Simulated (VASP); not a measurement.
A run of VASP 6.6.1:

File INCAR:

```
  ALGO = Normal
  EDIFF = 1E-6
  ENCUT = 500
  GGA = PE
  GGA_COMPAT = F
  ISIF = 2
  ISMEAR = 0
  IVDW = 12
  LASPH = T
  LCHARG = F
  LREAL = F
  LWAVE = F
  NBANDS = 30
  NELM = 120
  PREC = Accurate
  SIGMA = 0.01
```

Contents of KPOINTS:

```
k-points
0
Gamma
  4 4 4
```

File POSCAR:

```
CsPbCl3
1.0
    5.5673814169      0.0000000000      0.0000000000
    0.0000000000      5.5673814169      0.0000000000
    0.0000000000      0.0000000000      5.5673814169
Cs Pb Cl
1 1 3
Direct
    0.0000000000      0.0000000000      0.0000000000
    0.5000000000      0.5000000000      0.5000000000
    0.5000000000      0.5000000000      0.0000000000
    0.0000000000      0.5000000000      0.5000000000
    0.5000000000      0.0000000000      0.5000000000
```

Potentials or basis: VASP PAW PBE potentials, release 64 (Cs_sv, Pb_d, Cl).

The run is started by

```sh
$ cat potpaw_PBE.64/Cs_sv/POTCAR potpaw_PBE.64/Pb_d/POTCAR potpaw_PBE.64/Cl/POTCAR > POTCAR
$ mpirun -np 1 vasp_std > vasp.out
```

Hardware: 1 thread of Intel(R) Xeon(R) Processor (Emerald Rapids) (shared host).

Q: Estimate the wall time of this run.

A: Run time: 48 s on 1 thread of Intel(R) Xeon(R) Processor (Emerald Rapids), on a shared host, peak memory 0.28 GiB. Counts: scf iterations 13, k points 10.
